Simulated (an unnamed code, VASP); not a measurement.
Sc2Al: VASP beside the unnamed code

The input INCAR:

```
SYSTEM = Sc2Al
PREC = Accurate
ENCUT = 520
EDIFF = 1E-6
ISMEAR = -1
SIGMA = 0.1
LREAL = .False.
LASPH = .True.
NELM = 80
ALGO = Fast
ISIF = 2
LWAVE = .False.
LCHARG = .False.
GGA = PS
NBANDS = 34
```

KPOINTS

```
Automatic mesh
0
Gamma
  12 12 6
  0 0 0
```

File POSCAR:

```
Sc2Al
1.0
    4.8926114005      0.0000000000      0.0000000000
   -2.4463057002      4.2371257637      0.0000000000
    0.0000000000      0.0000000000      6.1614205700
Sc Al
4 2
Direct
    0.0000000000      0.0000000000      0.0000000000
    0.0000000000      0.0000000000      0.5000000000
    0.3333333333      0.6666666667      0.7500000000
    0.6666666667      0.3333333333      0.2500000000
    0.3333333333      0.6666666667      0.2500000000
    0.6666666667      0.3333333333      0.7500000000
```

Input for the unnamed code:

```yaml
crystal:
  lattice:
    - [4.8926114005, 0.0, 0.0]
    - [-2.4463057002, 4.2371257637, 0.0]
    - [0.0, 0.0, 6.16142057]
  atoms:
    - { symbol: Sc, position: [0.0, 0.0, 0.0] }
    - { symbol: Sc, position: [0.0, 0.0, 0.5] }
    - { symbol: Sc, position: [0.3333333333, 0.6666666667, 0.75] }
    - { symbol: Sc, position: [0.6666666667, 0.3333333333, 0.25] }
    - { symbol: Al, position: [0.3333333333, 0.6666666667, 0.25] }
    - { symbol: Al, position: [0.6666666667, 0.3333333333, 0.75] }
basis:
  ecutwfc: 420
kpoints:
  mp_grid: { grid: [12, 12, 6] }
hamiltonian:
  xc: pbesol
scf:
  occupations: { method: fermi_dirac, width: 0.1 }
output:
  forces: true
  stress: true
  eigenvalues: true
```

Alike in both runs: task single point; functional PBEsol; k mesh 12 × 12 × 6; occupations fermi-dirac, width 0.1 eV; no spin polarisation.

|  | VASP | unnamed code |
| --- | --- | --- |
| version | VASP 6.6.1 | unnamed code |
| potentials or method | VASP PAW PBE potentials, release 64 (Sc_sv, Al) | scalar-relativistic, plane waves, PAW |
| plane-wave cutoff (eV) | 520 | 420 |
| valence electrons in the cell | 50 | 50 |

```tsv
	VASP	unnamed code	unnamed code less VASP
gap on the k mesh at the Fermi level (eV)	none	none	-
pressure (GPa)	-1.9	-2.0	-0.08
```

VASP's potentials were made for PBE, not for PBEsol. A gap of «none» marks a metal or a gap that the smearing closes. With one functional, cell and mesh, what is left measures potentials, basis and numerics.

Cost of the runs:

- unnamed code: 15 s of wall time on 1 thread of an Arm Neoverse V2, started by `dft run input.yaml --threads 1 --pin off --max-ram 2560MiB --backend cpu --events-out ev --progress --plain --runs-dir out`.

Each time is that of a single run on a shared host, so it is rough. A run may also have computed things that aren't shown. The unnamed code was a development build.
